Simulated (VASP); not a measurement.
# RbCl (Fm-3m) in VASP: further runs

Runs on RbCl. Level: r2SCAN. Tasks: single point.

Program: VASP 6.6.1. These are calculated values, not measurements. Logs are shortened: lines on timing, memory, paths and dates and some standing lists are left out, and cuts for length are marked.

## 1. The cell of the first run

The structure is cubic, space group Fm-3m (No. 225). Conventional cell: a = 6.414 Å, b = 6.414 Å, c = 6.414 Å, α = 90.00°, β = 90.00°, γ = 90.00°. Within 4.2 Å of Rb (site symmetry m-3m) lie 6 Cl at 3.21 Å. Cl (site symmetry m-3m) has 6 Rb at 3.21 Å within 4.2 Å.

## 2. Single point, r2SCAN (32.99 Å³/atom)

POSCAR

```
RbCl
1.0
    0.0000000000      3.2071649199      3.2071649199
    3.2071649199      0.0000000000      3.2071649199
    3.2071649199      3.2071649199      0.0000000000
Rb Cl
1 1
Direct
    0.0000000000      0.0000000000      0.0000000000
    0.5000000000      0.5000000000      0.5000000000
```

INCAR.step1

```
  PREC = Accurate
  ENCUT = 550
  ISMEAR = -1
  SIGMA = 0.05
  LREAL = F
  LASPH = T
  NELM = 120
  NBANDS = 15
  GGA = PE
  ALGO = Normal
  EDIFF = 1E-5
  LWAVE = T
  LCHARG = F
  GGA_COMPAT = F
```

INCAR.step2

```
  PREC = Accurate
  ENCUT = 550
  EDIFF = 1E-6
  ISMEAR = -1
  SIGMA = 0.05
  LREAL = F
  LASPH = T
  NELM = 120
  ALGO = Normal
  ISIF = 2
  LWAVE = F
  LCHARG = T
  METAGGA = R2SCAN
  LMIXTAU = T
  LELF = T
  LVHAR = T
  NBANDS = 15
  ISTART = 1
  GGA_COMPAT = F
```

KPOINTS

```
Automatic mesh
0
Gamma
  7 7 7
```

Potentials or basis: VASP PAW PBE potentials, release 64 (Rb_sv, Cl).

Started as:

```sh
cat potpaw_PBE.64/Rb_sv/POTCAR potpaw_PBE.64/Cl/POTCAR > POTCAR
cp INCAR.step1 INCAR
mpirun -np 1 vasp_std > vasp.out
cp INCAR.step2 INCAR
mpirun -np 1 vasp_std > vasp.out
```

OUTCAR:

```text
PREC = Accurate
   ENCUT = 550
   EDIFF = 1E-6
   ISMEAR = -1
   LREAL = F
   LASPH = T
   NELM = 120
   ISIF = 2
   METAGGA = R2SCAN
   ISTART = 1

 ion  position               nearest neighbor table
   1  0.000  0.000  0.000-   2 3.21   2 3.21   2 3.21   2 3.21   2 3.21   2 3.21
   2  0.500  0.500  0.500-   1 3.21   1 3.21   1 3.21   1 3.21   1 3.21   1 3.21

  LATTYP: Found a face centered cubic cell.
 ALAT       =     6.4143298398

  Lattice vectors:

 A1 = (   0.0000000000,   3.2071649199,   3.2071649199)
 A2 = (   3.2071649199,   0.0000000000,   3.2071649199)
 A3 = (   3.2071649199,   3.2071649199,   0.0000000000)

Analysis of symmetry for initial positions (statically):
=====================================================================
 Subroutine PRICEL returns:
 Original cell was already a primitive cell.

 Routine SETGRP: Setting up the symmetry group for a
 face centered cubic supercell.

 Subroutine GETGRP returns: Found 48 space group operations
 (whereof 48 operations were pure point group operations)
 out of a pool of 48 trial point group operations.

The static configuration has the point symmetry O_h .

Analysis of symmetry for dynamics (positions and initial velocities):
=====================================================================
 Subroutine PRICEL returns:
 Original cell was already a primitive cell.

 Routine SETGRP: Setting up the symmetry group for a
 face centered cubic supercell.

 Subroutine GETGRP returns: Found 48 space group operations
 (whereof 48 operations were pure point group operations)
 out of a pool of 48 trial point group operations.

The dynamic configuration has the point symmetry O_h .

 Subroutine INISYM returns: Found 48 space group operations
 (whereof 48 operations are pure point group operations),
 and found     1 'primitive' translations

----------------------------------------------------------------------------------------

                                     Primitive cell

  volume of cell :      65.9772

  direct lattice vectors                    reciprocal lattice vectors
     0.000000000  3.207164920  3.207164920    -0.155900932  0.155900932  0.155900932
     3.207164920  0.000000000  3.207164920     0.155900932 -0.155900932  0.155900932
     3.207164920  3.207164920  0.000000000     0.155900932  0.155900932 -0.155900932

  length of vectors
     4.535616126  4.535616126  4.535616126     0.270028335  0.270028335  0.270028335

  position of ions in fractional coordinates (direct lattice)
     0.000000000  0.000000000  0.000000000
     0.500000000  0.500000000  0.500000000

  ion indices of the primitive-cell ions
   primitive index   ion index
                 1           1
                 2           2

----------------------------------------------------------------------------------------

 KPOINTS: Automatic mesh

Automatic generation of k-mesh.
 Grid dimensions read from file:
 generate k-points for:    7    7    7

 Generating k-lattice:

  Cartesian coordinates                     Fractional coordinates (reciprocal lattice)
    -0.022271562  0.022271562  0.022271562     0.142857143  0.000000000  0.000000000
     0.022271562 -0.022271562  0.022271562     0.000000000  0.142857143  0.000000000
     0.022271562  0.022271562 -0.022271562     0.000000000  0.000000000  0.142857143

  Length of vectors
     0.038575476  0.038575476  0.038575476

  Shift w.r.t. Gamma in fractional coordinates (k-lattice)
     0.000000000  0.000000000  0.000000000

 Subroutine IBZKPT returns following result:
 ===========================================

 Found     20 irreducible k-points:

 Following reciprocal coordinates:
            Coordinates               Weight
  0.000000  0.000000  0.000000      1.000000
  0.142857  0.000000  0.000000      8.000000
  0.285714  0.000000  0.000000      8.000000
  0.428571  0.000000  0.000000      8.000000
  0.142857  0.142857  0.000000      6.000000
  0.285714  0.142857  0.000000     24.000000
[... 12 lines left out ...]
 -0.428571  0.428571  0.142857     24.000000
 -0.285714  0.428571  0.142857     24.000000
   k-points           NKPTS =     20   k-points in BZ     NKDIM =     20   number of bands    NBANDS=     15
   number of dos      NEDOS =    301   number of ions     NIONS =      2
   total plane-waves  NPLWV =  46656
   dimension x,y,z NGX =    36 NGY =   36 NGZ =   36
   dimension x,y,z NGXF=    72 NGYF=   72 NGZF=   72
   ions per type =               1   1
   NGX,Y,Z   is equivalent  to a cutoff of  13.20, 13.20, 13.20 a.u.
   NGXF,Y,Z  is equivalent  to a cutoff of  26.39, 26.39, 26.39 a.u.
 SYSTEM =  unknown system
   PREC   = accura    normal or accurate (medium, high low for compatibility)
   ISTART =      1    job   : 0-new  1-cont  2-samecut
   ICHARG =      0    charge: 1-file 2-atom 10-const
   ISPIN  =      1    spin polarized calculation?
   LNONCOLLINEAR =      F non collinear calculations
   LSORBIT =      F    spin-orbit coupling
   LASPH  =      T    aspherical Exc in radial PAW
   ENCUT  =  550.0 eV  40.42 Ry    6.36 a.u.   8.67  8.67  8.67*2*pi/ulx,y,z
   NELM   =    120;   NELMIN=  2; NELMDL=  0     # of ELM steps
   EDIFF  = 0.1E-05   stopping-criterion for ELM
   LREAL  =      F    real-space projection
   EDIFFG = 0.1E-04   stopping-criterion for IOM
   NSW    =      0    number of steps for IOM
   IBRION =     -1    ionic relax: 0-MD 1-quasi-New 2-CG
   NFREE  =      0    steps in history (QN), initial steepest desc. (CG)
   ISIF   =      2    stress and relaxation
   ISYM   =      2    0-nonsym 1-usesym 2-fastsym
   POTIM  = 0.5000    time-step for ionic-motion
   TEBEG  =    0.0;   TEEND  =   0.0 temperature during run
   PSTRESS=    0.0 pullay stress
   NELECT =      16.0000    total number of electrons
   NUPDOWN=      -1.0000    fix difference up-down
   EMIN   =  10.00;   EMAX   =-10.00  energy-range for DOS
   EFERMI =   0.00;   METHOD = LEGACY
   ISMEAR =    -1;   SIGMA  =   0.05  broadening in eV -4-tet -1-fermi 0-gaus
   EFERMI_NEDOS =   21; number of points for ismear=-14 and -15
   IALGO  =     38    algorithm
   IMIX   =      4    mixing-type and parameters
     AMIX     =   0.40;   BMIX     =  1.00
     AMIX_MAG =   1.60;   BMIX_MAG =  1.00
  volume/ion in A,a.u.               =      32.99       222.62
  Fermi-wavevector in a.u.,A,eV,Ry     =   1.020901  1.929223 14.180514  1.042238
  Thomas-Fermi vector in A             =   2.154496
   LORBIT       =      0    0 simple, 1 ext, 2 COOP (PROOUT), +10 PAW based schemes
   METAGGA = R2SCAN    functional components
   LHFCALC =     F    Hartree Fock is set to
   AEXX    =    0.0000 exact exchange contribution
   IVDW    =     0    specifies the selected vdW correction
   LEPSILON=     F    determine dielectric tensor
   LRPA    =     F    only Hartree local field effects (RPA)
 non-spin polarized calculation
  energy-cutoff  :      550.00
  volume of cell :       65.98
 maximum number of plane-waves:      1948
   NGX = 17   NGY = 17   NGZ = 17

 number of electron      15.9999998 magnetization

 Free energy of the ion-electron system (eV)
  ---------------------------------------------------
  ext. energy  EPLUGINS =         0.00000000
  ---------------------------------------------------
  free energy    TOTEN  =       -24.34882582 eV

  energy without entropy =      -24.34882582  energy(sigma->0) =      -24.34882582

 E-fermi :  -0.8706     XC(G=0):  -8.1264

 val. band max:       -1.9912168744   @ k =   0.0000   0.0000   0.0000
 cond. band min:       3.8714556492   @ k =   0.0000   0.0000   0.0000
 fundamental gap:      5.8626725237
 Fermi energy:        -0.8705853825

 k-point     1 :       0.0000    0.0000    0.0000
  band No.  band energies     occupation
      1     -26.4531      2.00000
      2     -14.6128      2.00000
      3      -9.9543      2.00000
      4      -9.9543      2.00000
      5      -9.9543      2.00000
      6      -1.9912      2.00000
      7      -1.9912      2.00000
      8      -1.9912      2.00000
      9       3.8715      0.00000
     10       6.6526      0.00000
     11       6.6526      0.00000
     12       6.6526      0.00000
     13       7.8809      0.00000
     14       7.8809      0.00000
     15      10.6564      0.00000

 k-point     2 :       0.1429    0.0000    0.0000
  band No.  band energies     occupation
      1     -26.4485      2.00000
      2     -14.6300      2.00000
      3      -9.9564      2.00000
      4      -9.9564      2.00000
      5      -9.9444      2.00000
      6      -2.2087      2.00000
      7      -2.0729      2.00000
      8      -2.0729      2.00000
      9       4.3725      0.00000
     10       6.4702      0.00000
     11       6.9383      0.00000
     12       6.9383      0.00000
     13       8.2337      0.00000
     14       8.2337      0.00000
     15      11.5866      0.00000

 k-point     3 :       0.2857    0.0000    0.0000
  band No.  band energies     occupation
      1     -26.4380      2.00000
      2     -14.6682      2.00000
      3      -9.9611      2.00000
      4      -9.9611      2.00000
      5      -9.9224      2.00000
      6      -2.6291      2.00000
      7      -2.2473      2.00000
      8      -2.2473      2.00000
      9       5.5145      0.00000
     10       6.4007      0.00000
     11       7.7553      0.00000
     12       7.7553      0.00000
     13       9.1693      0.00000
     14       9.1693      0.00000
     15      12.6696      0.00000
[... 271 lines left out ...]
 k-point    19 :      -0.4286    0.4286    0.1429
  band No.  band energies     occupation
      1     -26.4228      2.00000
      2     -14.5984      2.00000
      3     -10.2161      2.00000
      4     -10.1211      2.00000
      5      -9.9880      2.00000
      6      -2.4090      2.00000
      7      -2.2799      2.00000
      8      -2.1445      2.00000
      9       5.2475      0.00000
     10       7.1735      0.00000
     11       8.2985      0.00000
     12       9.5010      0.00000
     13       9.7650      0.00000
     14      10.5641      0.00000
     15      11.2452      0.00000

 k-point    20 :      -0.2857    0.4286    0.1429
  band No.  band energies     occupation
      1     -26.4220      2.00000
      2     -14.6115      2.00000
      3     -10.2085      2.00000
      4     -10.1348      2.00000
      5      -9.9405      2.00000
      6      -2.5166      2.00000
      7      -2.2456      2.00000
      8      -2.2427      2.00000
      9       5.9549      0.00000
     10       6.7217      0.00000
     11       8.6014      0.00000
     12       8.7727      0.00000
     13      10.3492      0.00000
     14      10.7103      0.00000
     15      11.8547      0.00000

------------------------ aborting loop because EDIFF is reached ----------------------------------------

  FORCE on cell =-STRESS in cart. coord.  units (eV):
  Direction    XX          YY          ZZ          XY          YZ          ZX
  --------------------------------------------------------------------------------------
  -------------------------------------------------------------------------------------
  Total        0.8136170      0.8136170      0.8136170      0.0000000      0.0000000     -0.0000000
  in kB       19.7577164     19.7577164     19.7577164      0.0000000      0.0000000     -0.0000000
  external PRESSURE =      19.7577164 kB  Pullay stress =       0.0000000 kB

 VOLUME and BASIS-vectors are now :
 -----------------------------------------------------------------------------
  energy-cutoff  :      550.00
  volume of cell :       65.98
      direct lattice vectors                 reciprocal lattice vectors
     0.000000000  3.207164920  3.207164920    -0.155900932  0.155900932  0.155900932
     3.207164920  0.000000000  3.207164920     0.155900932 -0.155900932  0.155900932
     3.207164920  3.207164920  0.000000000     0.155900932  0.155900932 -0.155900932

 POSITION                                       TOTAL-FORCE (eV/Angst)
 -----------------------------------------------------------------------------------
      0.00000      0.00000      0.00000         0.000000      0.000000     -0.000000
      3.20716      3.20716      3.20716         0.000000     -0.000000      0.000000
 -----------------------------------------------------------------------------------
    total drift:                                0.000000      0.000000      0.000000

  FREE ENERGIE OF THE ION-ELECTRON SYSTEM (eV)
  ---------------------------------------------------
  free  energy   TOTEN  =       -24.3488258224 eV

  energy  without entropy=      -24.3488258223  energy(sigma->0) =      -24.34882582
```

It took 1.7 min on 1 thread of AMD EPYC 7R43 (Zen 3), shared host; peak memory 0.18 GiB.

Results:

| Item | Value |
| --- | --- |
| Free energy | -24.3488 eV |
| Pressure | 2.0 GPa |
| Band gap on the k mesh | 5.86 eV |

Caveat: the PAW data sets were made with another functional, which shifts forces and pressure a little.

## 3. Single point, r2SCAN (33.69 Å³/atom)

This run uses another cell than the first one, of 33.69 Å³/atom.

POSCAR

```
RbCl
1.0
    0.0000000000      3.2297513325      3.2297513325
    3.2297513325      0.0000000000      3.2297513325
    3.2297513325      3.2297513325      0.0000000000
Rb Cl
1 1
Direct
    0.0000000000      0.0000000000      0.0000000000
    0.5000000000      0.5000000000      0.5000000000
```

INCAR.step1

```
PREC = Accurate
ENCUT = 550
ISMEAR = -1
SIGMA = 0.05
LREAL = F
LASPH = T
NELM = 120
NBANDS = 15
GGA = PE
ALGO = Normal
EDIFF = 1E-5
LWAVE = T
LCHARG = F
GGA_COMPAT = F
```

INCAR.step2

```
PREC = Accurate
ENCUT = 550
EDIFF = 1E-6
ISMEAR = -1
SIGMA = 0.05
LREAL = F
LASPH = T
NELM = 120
ALGO = Normal
ISIF = 2
LWAVE = F
LCHARG = T
METAGGA = R2SCAN
LMIXTAU = T
LELF = T
LVHAR = T
NBANDS = 15
ISTART = 1
GGA_COMPAT = F
```

KPOINTS

```
regular mesh
0
Gamma
  7 7 7
```

Potentials or basis: VASP PAW PBE potentials, release 64 (Rb_sv, Cl).

Started as:

```sh
cat potpaw_PBE.64/Rb_sv/POTCAR potpaw_PBE.64/Cl/POTCAR > POTCAR
cp INCAR.step1 INCAR
mpirun -np 1 vasp_std > vasp.out
cp INCAR.step2 INCAR
mpirun -np 1 vasp_std > vasp.out
```

Run time: 95 s. Hardware: 1 thread of AMD EPYC 7R43 (Zen 3), shared host; peak memory 0.18 GiB.

Results (log left out):

* Free energy: -24.3640 eV
* Pressure: 1.4 GPa
* Band gap on the k mesh: 5.79 eV

Levels at points of the mesh, in eV from the valence-band top:
| k point | band 5 | band 6 | band 7 | band 8 | band 9 | band 10 | band 11 | band 12 |
| --- | --- | --- | --- | --- | --- | --- | --- | --- |
| (0.00, 0.00, 0.00) | -8.01 | 0.00 | 0.00 | 0.00 | 5.79 | 8.64 | 8.64 | 8.64 |

Caveat: the PAW data sets were made with another functional, which shifts forces and pressure a little; an odd mesh through Γ misses points on the zone boundary, where band edges can lie.
